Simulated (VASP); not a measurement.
# ZnSe in VASP: further runs

ZnSe is run at these levels: PBEsol; tasks: single point.

Program: VASP 6.6.1. These are calculated values, not measurements. Logs are shortened: lines on timing, memory, paths and dates and some standing lists are left out, and cuts for length are marked.

**1. The cell of the first run**

Symmetry: F-43m, No. 216, cubic system. The conventional cell has a = 5.668 Å, b = 5.668 Å, c = 5.668 Å, α = 90.00°, β = 90.00°, γ = 90.00°. Zn (site symmetry -43m) has 4 Se at 2.45 Å within 3.2 Å. Within 3.2 Å of Se (site symmetry -43m) lie 4 Zn at 2.45 Å.

**2. Single point, PBEsol**

INCAR reads:

```
PREC = Accurate
ENCUT = 520
EDIFF = 1E-6
ISMEAR = 0
SIGMA = 0.1
LREAL = Auto
LASPH = True
NELM = 60
ALGO = Normal
ISIF = 2
LWAVE = False
LCHARG = False
GGA = PS
ISYM = 0
NBANDS = 86
```

KPOINTS reads:

```
Automatic mesh
0
Gamma
  2 2 2
  0.5 0.5 0.5
```

POSCAR reads:

```
ZnSe
1.0
   -5.6676000000     -5.6676000000      0.0000000000
    0.0000000000     -5.6676000000      5.6676000000
   -5.6676000000      0.0000000000      5.6676000000
Zn Se
8 8
Direct
    0.5000000000      0.0000000000      0.0000000000
    0.0000000000      0.0000000000      0.0000000000
    0.5000000000      0.5000000000      0.0000000000
    0.0000000000      0.5000000000      0.0000000000
    0.5000000000      0.0000000000      0.5000000000
    0.0000000000      0.0000000000      0.5000000000
    0.5000000000      0.5000000000      0.5000000000
    0.0000000000      0.5000000000      0.5000000000
    0.3750000000      0.3750000000      0.3750000000
    0.8750000000      0.3750000000      0.3750000000
    0.3750000000      0.8750000000      0.3750000000
    0.8750000000      0.8750000000      0.3750000000
    0.3750000000      0.3750000000      0.8750000000
    0.8750000000      0.3750000000      0.8750000000
    0.3750000000      0.8750000000      0.8750000000
    0.8750000000      0.8750000000      0.8750000000
```

Potentials or basis: VASP PAW PBE potentials, release 64 (Zn, Se).

The run is started by

```sh
$ cat potpaw_PBE.64/Zn/POTCAR potpaw_PBE.64/Se/POTCAR > POTCAR
$ mpirun -np 1 vasp_std > vasp.out
```

OUTCAR:

```text
PREC = Accurate
   ENCUT = 520
   EDIFF = 1E-6
   ISMEAR = 0
   LREAL = Auto
   LASPH = True
   NELM = 60
   ISIF = 2
   GGA = PS
   ISYM = 0

 ion  position               nearest neighbor table
   1  0.500  0.000  0.000-  11 2.45  13 2.45  15 2.45  16 2.45
   2  0.000  0.000  0.000-  12 2.45  14 2.45  15 2.45  16 2.45
   3  0.500  0.500  0.000-   9 2.45  13 2.45  14 2.45  15 2.45
   4  0.000  0.500  0.000-  10 2.45  13 2.45  14 2.45  16 2.45
   5  0.500  0.000  0.500-   9 2.45  11 2.45  12 2.45  15 2.45
   6  0.000  0.000  0.500-  10 2.45  11 2.45  12 2.45  16 2.45
[... 8 lines left out ...]
  15  0.375  0.875  0.875-   1 2.45   2 2.45   3 2.45   5 2.45
  16  0.875  0.875  0.875-   1 2.45   2 2.45   4 2.45   6 2.45

IMPORTANT INFORMATION: All symmetrisations will be switched off!
NOSYMM: (Re-)initialisation of all symmetry stuff for point group C_1.

----------------------------------------------------------------------------------------

                                     Primitive cell

  volume of cell :     364.1058

  direct lattice vectors                    reciprocal lattice vectors
    -5.667600000 -5.667600000  0.000000000    -0.088220764 -0.088220764 -0.088220764
     0.000000000 -5.667600000  5.667600000     0.088220764 -0.088220764  0.088220764
    -5.667600000  0.000000000  5.667600000    -0.088220764  0.088220764  0.088220764

  length of vectors
     8.015196786  8.015196786  8.015196786     0.152802845  0.152802845  0.152802845

  position of ions in fractional coordinates (direct lattice)
     0.500000000  0.000000000  0.000000000
     0.000000000  0.000000000  0.000000000
     0.500000000  0.500000000  0.000000000
     0.000000000  0.500000000  0.000000000
     0.500000000  0.000000000  0.500000000
     0.000000000  0.000000000  0.500000000
[... 8 lines left out ...]
     0.375000000  0.875000000  0.875000000
     0.875000000  0.875000000  0.875000000

  ion indices of the primitive-cell ions
   primitive index   ion index
                 1           1
                 2           2
                 3           3
                 4           4
                 5           5
                 6           6
[... 8 lines left out ...]
                15          15
                16          16

----------------------------------------------------------------------------------------

 KPOINTS: Automatic mesh

Automatic generation of k-mesh.
 Grid dimensions read from file:
 generate k-points for:    2    2    2

 Generating k-lattice:

  Cartesian coordinates                     Fractional coordinates (reciprocal lattice)
    -0.044110382 -0.044110382 -0.044110382     0.500000000  0.000000000  0.000000000
     0.044110382 -0.044110382  0.044110382     0.000000000  0.500000000  0.000000000
    -0.044110382  0.044110382  0.044110382     0.000000000  0.000000000  0.500000000

  Length of vectors
     0.076401422  0.076401422  0.076401422

  Shift w.r.t. Gamma in fractional coordinates (k-lattice)
     0.500000000  0.500000000  0.500000000

 Subroutine IBZKPT returns following result:
 ===========================================

 Found     16 irreducible k-points:

 Following reciprocal coordinates:
            Coordinates               Weight
  0.250000  0.250000  0.250000      2.000000
  0.250000  0.000000  0.000000      2.000000
  0.000000  0.000000 -0.250000      2.000000
  0.000000  0.250000  0.000000      2.000000
 -0.250000  0.250000  0.250000      2.000000
  0.250000 -0.250000  0.250000      2.000000
[... 8 lines left out ...]
  0.000000  0.250000  0.500000      2.000000
  0.500000  0.250000  0.000000      2.000000
   k-points           NKPTS =     16   k-points in BZ     NKDIM =     16   number of bands    NBANDS=     86
   number of dos      NEDOS =    301   number of ions     NIONS =     16
   total plane-waves  NPLWV = 216000
   dimension x,y,z NGX =    60 NGY =   60 NGZ =   60
   dimension x,y,z NGXF=   120 NGYF=  120 NGZF=  120
   ions per type =               8   8
   NGX,Y,Z   is equivalent  to a cutoff of  12.44, 12.44, 12.44 a.u.
   NGXF,Y,Z  is equivalent  to a cutoff of  24.89, 24.89, 24.89 a.u.
 SYSTEM =  unknown system
   PREC   = accura    normal or accurate (medium, high low for compatibility)
   ISTART =      0    job   : 0-new  1-cont  2-samecut
   ICHARG =      2    charge: 1-file 2-atom 10-const
   ISPIN  =      1    spin polarized calculation?
   LNONCOLLINEAR =      F non collinear calculations
   LSORBIT =      F    spin-orbit coupling
   LASPH  =      T    aspherical Exc in radial PAW
   ENCUT  =  520.0 eV  38.22 Ry    6.18 a.u.  14.90 14.90 14.90*2*pi/ulx,y,z
   NELM   =     60;   NELMIN=  2; NELMDL= -5     # of ELM steps
   EDIFF  = 0.1E-05   stopping-criterion for ELM
   LREAL  =      T    real-space projection
   EDIFFG = 0.1E-04   stopping-criterion for IOM
   NSW    =      0    number of steps for IOM
   IBRION =     -1    ionic relax: 0-MD 1-quasi-New 2-CG
   NFREE  =      0    steps in history (QN), initial steepest desc. (CG)
   ISIF   =      2    stress and relaxation
   ISYM   =      0    0-nonsym 1-usesym 2-fastsym
   POTIM  = 0.5000    time-step for ionic-motion
   TEBEG  =    0.0;   TEEND  =   0.0 temperature during run
   PSTRESS=    0.0 pullay stress
   NELECT =     144.0000    total number of electrons
   NUPDOWN=      -1.0000    fix difference up-down
   EMIN   =  10.00;   EMAX   =-10.00  energy-range for DOS
   EFERMI =   0.00;   METHOD = LEGACY
   ISMEAR =     0;   SIGMA  =   0.10  broadening in eV -4-tet -1-fermi 0-gaus
   EFERMI_NEDOS =   21; number of points for ismear=-14 and -15
   IALGO  =     38    algorithm
   IMIX   =      4    mixing-type and parameters
     AMIX     =   0.40;   BMIX     =  1.00
     AMIX_MAG =   1.60;   BMIX_MAG =  1.00
  volume/ion in A,a.u.               =      22.76       153.57
  Fermi-wavevector in a.u.,A,eV,Ry     =   1.201673  2.270834 19.647073  1.444019
  Thomas-Fermi vector in A             =   2.337476
   LORBIT       =      0    0 simple, 1 ext, 2 COOP (PROOUT), +10 PAW based schemes
   GGA     = PS    functional components
   LHFCALC =     F    Hartree Fock is set to
   AEXX    =    0.0000 exact exchange contribution
   IVDW    =     0    specifies the selected vdW correction
   LEPSILON=     F    determine dielectric tensor
   LRPA    =     F    only Hartree local field effects (RPA)
 non-spin polarized calculation
 Gauss-broadening in eV      SIGMA  =   0.10
  energy-cutoff  :      520.00
  volume of cell :      364.11
 maximum number of plane-waves:      9818
   NGX = 29   NGY = 29   NGZ = 29

 number of electron     144.0000093 magnetization

 Free energy of the ion-electron system (eV)
  ---------------------------------------------------
  ext. energy  EPLUGINS =         0.00000000
  ---------------------------------------------------
  free energy    TOTEN  =       -54.18109648 eV

  energy without entropy =      -54.18109648  energy(sigma->0) =      -54.18109648

 E-fermi :   1.8385     XC(G=0):  -9.5262

 val. band max:        1.3338567256   @ k =   0.2500   0.2500   0.2500
 cond. band min:       3.6733656700   @ k =   0.2500   0.2500   0.2500
 fundamental gap:      2.3395089444
 Fermi energy:         1.8385158470

 k-point     1 :       0.2500    0.2500    0.2500
  band No.  band energies     occupation
      1     -11.6970      2.00000
      2     -11.1362      2.00000
      3     -10.9657      2.00000
      4     -10.9657      2.00000
      5     -10.9657      2.00000
      6     -10.7748      2.00000
[... 76 lines left out ...]
     83       5.5136      0.00000
     84       7.1467      0.00000

 k-point     2 :       0.2500    0.0000    0.0000
  band No.  band energies     occupation
      1     -11.6970      2.00000
      2     -11.1362      2.00000
      3     -10.9657      2.00000
      4     -10.9657      2.00000
      5     -10.9657      2.00000
      6     -10.7748      2.00000
[... 1207 lines left out ...]
     83       6.9338      0.00000
     84       6.9338      0.00000

 k-point    16 :       0.5000    0.2500    0.0000
  band No.  band energies     occupation
      1     -11.4525      2.00000
      2     -11.2615      2.00000
      3     -11.0729      2.00000
      4     -10.9785      2.00000
      5     -10.9785      2.00000
      6     -10.8523      2.00000
[... 76 lines left out ...]
     83       6.9338      0.00000
     84       6.9338      0.00000
 [bands above 84 left out]

------------------------ aborting loop because EDIFF is reached ----------------------------------------

  FORCE on cell =-STRESS in cart. coord.  units (eV):
  Direction    XX          YY          ZZ          XY          YZ          ZX
  --------------------------------------------------------------------------------------
  -------------------------------------------------------------------------------------
  Total       -1.7975450     -1.7975476     -1.7975369      0.0002606     -0.0002611     -0.0002744
  in kB       -7.9097504     -7.9097621     -7.9097147      0.0011469     -0.0011491     -0.0012072
  external PRESSURE =      -7.9097424 kB  Pullay stress =       0.0000000 kB

 VOLUME and BASIS-vectors are now :
 -----------------------------------------------------------------------------
  energy-cutoff  :      520.00
  volume of cell :      364.11
      direct lattice vectors                 reciprocal lattice vectors
    -5.667600000 -5.667600000  0.000000000    -0.088220764 -0.088220764 -0.088220764
     0.000000000 -5.667600000  5.667600000     0.088220764 -0.088220764  0.088220764
    -5.667600000  0.000000000  5.667600000    -0.088220764  0.088220764  0.088220764

 POSITION                                       TOTAL-FORCE (eV/Angst)
 -----------------------------------------------------------------------------------
     -2.83380     -2.83380      0.00000         0.000001      0.000000      0.000002
      0.00000      0.00000      0.00000        -0.000001      0.000003     -0.000001
     -2.83380     -5.66760      2.83380         0.000005      0.000003     -0.000002
      0.00000     -2.83380      2.83380        -0.000002     -0.000002     -0.000001
     -5.66760     -2.83380      2.83380         0.000001      0.000001     -0.000002
     -2.83380      0.00000      2.83380         0.000002      0.000000     -0.000002
[... 8 lines left out ...]
     -7.08450     -7.08450      9.91830         0.000016      0.000007      0.000003
     -9.91830     -9.91830      9.91830         0.000011     -0.000036     -0.000027
 -----------------------------------------------------------------------------------
    total drift:                                0.000051      0.000051     -0.000048

  FREE ENERGIE OF THE ION-ELECTRON SYSTEM (eV)
  ---------------------------------------------------
  free  energy   TOTEN  =       -54.1810964803 eV

  energy  without entropy=      -54.1810964803  energy(sigma->0) =      -54.18109648
```

Run time: 13 min. Hardware: 1 thread of Intel Xeon 6975P-C (Granite Rapids), shared host; peak memory 0.64 GiB.

What came out:

```
Free energy            : -54.1811 eV
Pressure               : -0.8 GPa
Band gap on the k mesh : 2.34 eV
```

Caveat: the PAW data sets were made with another functional, which shifts forces and pressure a little; a shifted mesh leaves out Γ, where band edges can lie. A k mesh can miss the band edges.

**3. Single point, PBEsol**

INCAR reads:

```
SYSTEM = ZnSe
ALGO = Normal
EDIFF = 1E-6
ENCUT = 520
GGA = PS
ISIF = 2
ISMEAR = -1
LASPH = .TRUE.
LCHARG = .TRUE.
LELF = .TRUE.
LREAL = Auto
LVHAR = .TRUE.
LWAVE = .FALSE.
NBANDS = 86
NELM = 100
PREC = Accurate
SIGMA = 0.02
```

KPOINTS is that of step 2.

POSCAR reads:

```
ZnSe
1.0
   -5.6676000000     -5.6676000000      0.0000000000
    0.0000000000     -5.6676000000      5.6676000000
   -5.6676000000      0.0000000000      5.6676000000
Zn Se
8 8
Direct
    0.5005065636     -0.0100832804      0.0087822006
    0.0018530771      0.0080938140     -0.0133882949
    0.5046265615      0.4927015844     -0.0098811666
    0.0082530524      0.4978876420     -0.0008536241
    0.4998683746     -0.0001711483      0.5038750088
    0.0043671042     -0.0036768650      0.4973433199
    0.5092013374      0.4994381220      0.5022276625
    0.0080124744      0.5026998200      0.5000447279
    0.3700046757      0.3742150999      0.3854494848
    0.8841248500      0.3782558755      0.3689720517
    0.3744150963      0.8729890959      0.3747840356
    0.8686673371      0.8769535606      0.3817765897
    0.3716656962      0.3747714200      0.8671480874
    0.8734046157      0.3801863223      0.8705444986
    0.3691088821      0.8700593726      0.8868615463
    0.8791103818      0.8758647399      0.8759136142
```

Potentials or basis: VASP PAW PBE potentials, release 64 (Zn, Se).

The run is started by

```sh
$ cat potpaw_PBE.64/Zn/POTCAR potpaw_PBE.64/Se/POTCAR > POTCAR
$ mpirun -np 1 vasp_std > vasp.out
```

Run time: 14 min. Hardware: 1 thread of Intel Xeon 6975P-C (Granite Rapids), shared host; peak memory 0.64 GiB.

The run converged. Its results:

```yaml
Free_energy: -53.9781 eV
Pressure: -0.7 GPa
Largest_force: 0.840 eV/Å
Band_gap_on_the_k_mesh: 2.27 eV
```

Forces on the atoms (eV/Å):
```
Zn   0.195 -0.332 -0.121
Zn  -0.314  0.226  0.421
Zn  -0.100  0.268  0.472
Zn   0.401  0.171  0.188
Zn   0.047  0.223  0.184
Zn   0.126  0.023  0.290
Zn   0.282 -0.060 -0.361
Zn   0.370  0.169  0.072
Se  -0.049 -0.591 -0.596
Se  -0.173  0.279  0.077
Se  -0.351 -0.110  0.237
Se   0.203 -0.309 -0.373
Se  -0.722  0.016 -0.092
Se  -0.267  0.006  0.142
Se   0.032 -0.230 -0.379
Se   0.319  0.250 -0.162
```

Stress tensor (GPa, compression positive):
```
-0.66  0.44  0.31
 0.44 -0.65  0.44
 0.31  0.44 -0.65
```

Levels at points of the mesh, in eV from the valence-band top:
```
           k point  band 70  band 71  band 72  band 73  band 74  band 75
(0.25, 0.25, 0.25)    -0.61    -0.09     0.00     2.27     2.62     3.18
```

Caveat: the atoms stand as in a frame of molecular dynamics; the PAW data sets were made with another functional, which shifts forces and pressure a little; a shifted mesh leaves out Γ, where band edges can lie. A k mesh can miss the band edges.
